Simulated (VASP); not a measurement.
# AlNi3 (Fm-3m) in VASP: further runs, part 2 of 2

VASP 6.6.1. The steps go on from the part before.

## (5) Single point, r2SCAN

Contents of POSCAR:

```
AlNi3
1.0
    0.0000000000      2.8018887551      2.8018887551
    2.8018887551      0.0000000000      2.8018887551
    2.8018887551      2.8018887551      0.0000000000
Al Ni
1 3
Direct
    0.5000000000      0.5000000000      0.5000000000
    0.2500000000      0.2500000000      0.2500000000
    0.0000000000      0.0000000000      0.0000000000
    0.7500000000      0.7500000000      0.7500000000
```

Contents of INCAR.step1:

```
SYSTEM = AlNi3
  ALGO = Normal
  EDIFF = 1E-4
  ENCUT = 520
  GGA = PE
  ISMEAR = 1
  LASPH = .TRUE.
  LCHARG = .FALSE.
  LREAL = .FALSE.
  LWAVE = .TRUE.
  NBANDS = 24
  NELM = 80
  PREC = Accurate
  SIGMA = 0.5
```

Contents of INCAR.step2:

```
SYSTEM = AlNi3
  ALGO = Normal
  EDIFF = 1E-6
  ENCUT = 520
  ISIF = 2
  ISMEAR = 1
  ISTART = 1
  LASPH = .TRUE.
  LCHARG = .FALSE.
  LMIXTAU = .TRUE.
  LREAL = .FALSE.
  LWAVE = .FALSE.
  METAGGA = R2SCAN
  NBANDS = 24
  NELM = 80
  PREC = Accurate
  SIGMA = 0.5
```

Contents of KPOINTS:

```
k-points
0
G
  14 14 14
  0 0 0
```

Potentials or basis: VASP PAW PBE potentials, release 64 (Al, Ni).

The run is started by

```console
$ cat potpaw_PBE.64/Al/POTCAR potpaw_PBE.64/Ni/POTCAR > POTCAR
$ cp INCAR.step1 INCAR
$ mpirun -np 1 vasp_std > vasp.out
$ cp INCAR.step2 INCAR
$ mpirun -np 1 vasp_std > vasp.out
```

OUTCAR:

```text
SYSTEM = AlNi3
   EDIFF = 1E-6
   ENCUT = 520
   ISIF = 2
   ISMEAR = 1
   ISTART = 1
   LASPH = .TRUE.
   LREAL = .FALSE.
   METAGGA = R2SCAN
   NELM = 80
   PREC = Accurate

 ion  position               nearest neighbor table
   1  0.500  0.500  0.500-   2 2.43   4 2.43   2 2.43   2 2.43   4 2.43   2 2.43   4 2.43   4 2.43
                             3 2.80   3 2.80   3 2.80   3 2.80   3 2.80   3 2.80
   2  0.250  0.250  0.250-   3 2.43   1 2.43   3 2.43   1 2.43   3 2.43   3 2.43   1 2.43   1 2.43
                             4 2.80   4 2.80   4 2.80   4 2.80   4 2.80   4 2.80
   3  0.000  0.000  0.000-   4 2.43   2 2.43   4 2.43   2 2.43   4 2.43   4 2.43   2 2.43   2 2.43
                             1 2.80   1 2.80   1 2.80   1 2.80   1 2.80   1 2.80
   4  0.750  0.750  0.750-   1 2.43   3 2.43   1 2.43   1 2.43   3 2.43   1 2.43   3 2.43   3 2.43
                             2 2.80   2 2.80   2 2.80   2 2.80   2 2.80   2 2.80

  LATTYP: Found a face centered cubic cell.
 ALAT       =     5.6037775102

  Lattice vectors:

 A1 = (   0.0000000000,   2.8018887551,   2.8018887551)
 A2 = (   2.8018887551,   0.0000000000,   2.8018887551)
 A3 = (   2.8018887551,   2.8018887551,   0.0000000000)

Analysis of symmetry for initial positions (statically):
[... 174 lines left out ...]
  free energy    TOTEN  =       -43.98397410 eV

  energy without entropy =      -44.10277304  energy(sigma->0) =      -44.02357375

 E-fermi :   9.7398     XC(G=0): -13.8797

 val. band max:        9.7390662019   @ k =  -0.2857   0.5000   0.2143
 cond. band min:       9.7414142845   @ k =   0.5000   0.5000   0.0000
 fundamental gap:      0.0023480826
 Fermi energy:         9.7397666979

 k-point     1 :       0.0000    0.0000    0.0000
  band No.  band energies     occupation
      1      -0.8940      2.00000
      2       6.0109      2.00000
      3       6.0109      2.00000
      4       6.1386      2.00000
      5       6.1386      2.00000
      6       6.1386      2.00000
[... 637 lines left out ...]
     23      17.9066     -0.00000
     24      20.1081      0.00000

 [... further k-points ...]
[... 5 lines left out ...]
  --------------------------------------------------------------------------------------
  -------------------------------------------------------------------------------------
  Total       -0.0521315     -0.0521315     -0.0521315      0.0000000      0.0000000      0.0000000
  in kB       -1.8985771     -1.8985771     -1.8985771      0.0000000      0.0000000      0.0000000
  external PRESSURE =      -1.8985771 kB  Pullay stress =       0.0000000 kB

 VOLUME and BASIS-vectors are now :
 -----------------------------------------------------------------------------
  energy-cutoff  :      520.00
  volume of cell :       43.99
      direct lattice vectors                 reciprocal lattice vectors
     0.000000000  2.801888755  2.801888755    -0.178451053  0.178451053  0.178451053
     2.801888755  0.000000000  2.801888755     0.178451053 -0.178451053  0.178451053
     2.801888755  2.801888755  0.000000000     0.178451053  0.178451053 -0.178451053

 POSITION                                       TOTAL-FORCE (eV/Angst)
 -----------------------------------------------------------------------------------
      2.80189      2.80189      2.80189         0.000000      0.000000      0.000000
      1.40094      1.40094      1.40094         0.000000      0.000000     -0.000000
      0.00000      0.00000      0.00000         0.000000      0.000000      0.000000
      4.20283      4.20283      4.20283        -0.000000     -0.000000     -0.000000
 -----------------------------------------------------------------------------------
    total drift:                                0.000000     -0.000000      0.000000

  FREE ENERGIE OF THE ION-ELECTRON SYSTEM (eV)
  ---------------------------------------------------
  free  energy   TOTEN  =       -43.9839741042 eV

  energy  without entropy=      -44.1027730368  energy(sigma->0) =      -44.02357375
```

OSZICAR.step1:

```text
N       E                     dE             d eps       ncg     rms          rms(c)
DAV:   1     0.187834223536E+03    0.18783E+03   -0.14289E+04  5032   0.176E+03
DAV:   2    -0.160752042480E+02   -0.20391E+03   -0.19212E+03  5000   0.322E+02
DAV:   3    -0.249679597146E+02   -0.88928E+01   -0.84725E+01  6128   0.919E+01
DAV:   4    -0.251028018069E+02   -0.13484E+00   -0.13476E+00  6152   0.981E+00
DAV:   5    -0.251068428832E+02   -0.40411E-02   -0.40410E-02  6480   0.155E+00    0.182E+01
DAV:   6    -0.248740564980E+02    0.23279E+00   -0.34197E+01  5840   0.102E+02    0.164E+01
DAV:   7    -0.217290003888E+02    0.31451E+01   -0.10566E+01  5904   0.601E+01    0.520E+00
DAV:   8    -0.218891765880E+02   -0.16018E+00   -0.13520E+00  5656   0.345E+01    0.625E+00
DAV:   9    -0.216100230764E+02    0.27915E+00   -0.21541E-01  6680   0.184E+01    0.129E+00
DAV:  10    -0.215948698323E+02    0.15153E-01   -0.59079E-02  7824   0.554E+00    0.609E-01
DAV:  11    -0.215930112750E+02    0.18586E-02   -0.83296E-03  7064   0.225E+00    0.898E-02
DAV:  12    -0.215930123366E+02   -0.10616E-05   -0.50202E-04  5544   0.268E-01
   1 F= -.21593012E+02 E0= -.21632353E+02  d E =0.118022E+00
```

Run time: 4.3 min. Hardware: 1 thread of Intel Xeon 6975P-C (Granite Rapids), shared host; peak memory 0.24 GiB.

Results:

```
Free energy            : -43.9840 eV
Pressure               : -0.2 GPa
Band gap on the k mesh : zero (an odd number of electrons rules out a gap without spin polarisation)
```

Caveat: the PAW data sets were made with another functional, which shifts forces and pressure a little. Spin polarisation is off, so any magnetic state and its effect on volume and gap are missing.

## (6) Summary

```csv
smearing,gap on the mesh (eV),pressure (GPa)
methfessel-paxton 0.01 eV,none,0.1
methfessel-paxton 0.05 eV,none,0.1
methfessel-paxton 0.3 eV,none,-0.1
methfessel-paxton 0.5 eV,none,-0.2
```

Alike in all rows: task single point; level r2SCAN; potentials or basis VASP PAW PBE potentials, release 64 (Al, Ni); no spin polarisation; cell as given; k mesh 14 × 14 × 14; cutoff (eV) 520.

Caveats: the PAW data sets were made with another functional, which shifts forces and pressure a little.

Absolute energies hang on the potentials; compare differences alone.
